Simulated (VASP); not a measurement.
Set up this calculation in VASP 6.6.1, as the native input.

```yaml
Task: single point
Functional: PBE
Potentials_or_basis: VASP PAW PBE potentials, release 64 (Zr_sv, O)
Cutoff: 600 eV
k_mesh: 8 × 8 × 8, shifted
Occupations: fermi-dirac, width 0.05 eV
Spin: no spin polarisation
Dipole_correction: no
Further_INCAR_settings: ALGO = Normal; EDIFF = 1e-06; NBANDS = 19; ISYM = 0
```

The structure of ZrO2 lies in POSCAR:

```
ZrO2
1.0
    0.0000000000      2.4969750000      2.4969750000
    2.4969750000      0.0000000000      2.4969750000
    2.4969750000      2.4969750000      0.0000000000
Zr O
1 2
Direct
    0.0000000000      0.0000000000      0.0000000000
    0.2500000000      0.2500000000      0.2500000000
    0.7500000000      0.7500000000      0.7500000000
```

One way to write it, as run:

INCAR

```
PREC = Accurate
ENCUT = 600
EDIFF = 1E-6
ISMEAR = -1
SIGMA = 0.05
LREAL = F
LASPH = T
NELM = 120
ALGO = Normal
ISIF = 2
LWAVE = F
LCHARG = T
GGA = PE
LELF = T
LVHAR = T
NBANDS = 19
ISYM = 0
GGA_COMPAT = F
```

KPOINTS

```
Automatic mesh
0
Gamma
  8 8 8
  0.5 0.5 0.5
```

Potentials or basis: VASP PAW PBE potentials, release 64 (Zr_sv, O).

Run with:

```console
$ cat potpaw_PBE.64/Zr_sv/POTCAR potpaw_PBE.64/O/POTCAR > POTCAR
$ mpirun -np 1 vasp_std > vasp.out
```

It gave:

```
Pressure               : 20.0 GPa
Band gap on the k mesh : 3.70 eV (least direct gap 4.16 eV)
```

Caveat: the cell stands under pressure; a shifted mesh leaves out Γ, where band edges can lie.

It took 18 min on 1 thread of Intel Xeon 8259CL, on a shared host, peak memory 0.72 GiB.
